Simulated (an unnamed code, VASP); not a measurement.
# SiNi: VASP beside the unnamed code

INCAR

```
PREC = Accurate
ENCUT = 600
EDIFF = 1E-6
ISMEAR = 1
SIGMA = 0.1
LREAL = False
LASPH = True
NELM = 120
ALGO = Normal
ISIF = 2
LWAVE = False
LCHARG = False
GGA = PS
NBANDS = 70
GGA_COMPAT = False
```

The input KPOINTS:

```
Automatic mesh
0
Gamma
  4 4 4
```

The input POSCAR:

```
SiNi
1.0
    0.0000000000      3.3970617458      5.5985038682
    5.1384089322      0.0000000000      5.5985038682
    5.1384089322      3.3970617458      0.0000000000
Si Ni
8 8
Direct
    0.2574661386      0.3283717858      0.4925338614
    0.7574661386      0.8283717858      0.9925338614
    0.2425338614      0.1716282142      0.0074661386
    0.7425338614      0.6716282142      0.5074661386
    0.1716282142      0.7425338614      0.5783717858
    0.6716282142      0.2425338614      0.0783717858
    0.3283717858      0.7574661386      0.9216282142
    0.8283717858      0.2574661386      0.4216282142
    0.2150833354      0.4734900663      0.0349166646
    0.7150833354      0.9734900663      0.5349166646
    0.2849166646      0.0265099337      0.4650833354
    0.7849166646      0.5265099337      0.9650833354
    0.0265099337      0.7849166646      0.2234900663
    0.5265099337      0.2849166646      0.7234900663
    0.4734900663      0.7150833354      0.2765099337
    0.9734900663      0.2150833354      0.7765099337
```

Input for the unnamed code:

```yaml
crystal:
  lattice:
    - [0.0, 3.3970617458, 5.5985038682]
    - [5.1384089322, 0.0, 5.5985038682]
    - [5.1384089322, 3.3970617458, 0.0]
  atoms:
    - { symbol: Si, position: [0.2574661386, 0.3283717858, 0.4925338614] }
    - { symbol: Si, position: [0.7574661386, 0.8283717858, 0.9925338614] }
    - { symbol: Si, position: [0.2425338614, 0.1716282142, 0.0074661386] }
    - { symbol: Si, position: [0.7425338614, 0.6716282142, 0.5074661386] }
    - { symbol: Si, position: [0.1716282142, 0.7425338614, 0.5783717858] }
    - { symbol: Si, position: [0.6716282142, 0.2425338614, 0.0783717858] }
    - { symbol: Si, position: [0.3283717858, 0.7574661386, 0.9216282142] }
    - { symbol: Si, position: [0.8283717858, 0.2574661386, 0.4216282142] }
    - { symbol: Ni, position: [0.2150833354, 0.4734900663, 0.0349166646] }
    - { symbol: Ni, position: [0.7150833354, 0.9734900663, 0.5349166646] }
    - { symbol: Ni, position: [0.2849166646, 0.0265099337, 0.4650833354] }
    - { symbol: Ni, position: [0.7849166646, 0.5265099337, 0.9650833354] }
    - { symbol: Ni, position: [0.0265099337, 0.7849166646, 0.2234900663] }
    - { symbol: Ni, position: [0.5265099337, 0.2849166646, 0.7234900663] }
    - { symbol: Ni, position: [0.4734900663, 0.7150833354, 0.2765099337] }
    - { symbol: Ni, position: [0.9734900663, 0.2150833354, 0.7765099337] }
basis:
  ecutwfc: 420
  xc_grid: 2
hamiltonian:
  xc: pbesol
  pseudopotentials: { kind: paw, paw: { folder: soft_1 } }
kpoints:
  mp_grid: { grid: [4, 4, 4] }
scf:
  occupations: { method: methfessel_paxton, width: 0.1 }
  max_iter: 120
output:
  forces: true
  stress: true
```

Alike in both runs: task single point; functional PBEsol; k mesh 4 × 4 × 4; occupations methfessel-paxton of order 1, width 0.1 eV; no spin polarisation.

|  | VASP | unnamed code |
| --- | --- | --- |
| version | VASP 6.6.1 | unnamed code |
| potentials or method | VASP PAW PBE potentials, release 64 (Si, Ni) | plane-wave PAW DFT |
| plane-wave cutoff (eV) | 600 | 420 |
| valence electrons in the cell | 112 | 176 |

```csv
,VASP,unnamed code,unnamed code less VASP
pressure (GPa),-5.9,-6.0,-0.15
"traceless stress, the component that is largest in VASP (GPa)",-0.31,-0.17,+0.136
rms of the force components (eV/Å),0.024,0.026,+0.0015
```

VASP's potentials were made for PBE, not for PBEsol, and the unnamed code warns of the same on its side. Atom by atom the forces differ by 0.006 eV/Å (rms over components). VASP's potentials hold 112 valence electrons a cell and the unnamed code's 176, so a difference there can come from the potentials and not from the codes.

How long it took:

|  | VASP | unnamed code |
| --- | --- | --- |
| wall time | not given | 3.1 s |
| run on | 1 core | 2 threads |
| processor | virtual AMD Turin | AMD EPYC 7R13 (Zen 3) |
| GPUs | none | 1 NVIDIA H100 GPU |
| launch command | `mpirun -np 1 vasp_std > vasp.out` | not recorded |

Each time is that of a single run on a host shared with other jobs, which can slow it. A time includes anything else that the run computed. The unnamed code was a development build.
